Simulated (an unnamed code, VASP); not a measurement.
## One calculation of Ge2Sb2Te5, two programs

```
Ge Sb Te
1.0
    -4.20173    0.00000    0.00000
    -2.10087   -3.63881    0.00000
     0.00000    0.00000   18.60608
Ge Sb Te
2 2 5
Direct
  0.00000 0.00000 0.77054
  0.00000 0.00000 0.14884
  0.33333 0.33333 0.56698
  0.66667 0.66667 0.35240
  0.00000 0.00000 0.45969
  0.33333 0.33333 0.25840
  0.66667 0.66667 0.66098
  0.33333 0.33333 0.84646
  0.66667 0.66667 0.07292
```

Alike in both runs: task single point; functional PBEsol; k mesh 11 × 11 × 3; occupations gaussian, width 0.15 eV; no spin polarisation.

|  | VASP | unnamed code |
| --- | --- | --- |
| version | VASP 6.6.1 | unnamed code |
| potentials or method | VASP PAW PBE potentials, release 64 (Ge_d, Sb, Te) | scalar-relativistic, plane waves, PAW |
| plane-wave cutoff (eV) | 520 | 420 |
| valence electrons in the cell | 68 | 138 |

The unnamed code gave:

- pressure (GPa): -0.4
- traceless stress, the component that is largest in VASP (GPa): 0.29
- rms of the force components (eV/Å): 0.021

Q: What did VASP give for the same quantities?

A: Pressure (GPa): -0.5; traceless stress, the component that is largest in VASP (GPa): 0.28; rms of the force components (eV/Å): 0.016.

VASP's potentials were made for PBE, not for PBEsol. Atom by atom the forces differ by 0.014 eV/Å (rms over components). The functional is the same, so the differences come from potentials, cutoffs and numerics. VASP's potentials hold 68 valence electrons a cell and the unnamed code's 138, so a difference there can come from the potentials and not from the codes.

Neither program's run includes spin-orbit coupling.

Time and hardware:

|  | VASP | unnamed code |
| --- | --- | --- |
| wall time | not given | 26 s |
| run on | 1 core | 2 threads |
| processor | Intel Xeon Platinum 8488C (Sapphire Rapids) | Intel Xeon Platinum 8375C (Ice Lake) |
| launch command | `mpirun -np 1 vasp_std > vasp.out` | `dft run input.yaml --threads 2 --pin off --max-ram 5120MiB --backend cpu --events-out ev --progress --plain --runs-dir out` |

Each time is that of a single run on a host shared with other jobs, which can slow it. A time includes anything else that the run computed. The unnamed code was a development build. These times show the scale of the cost.
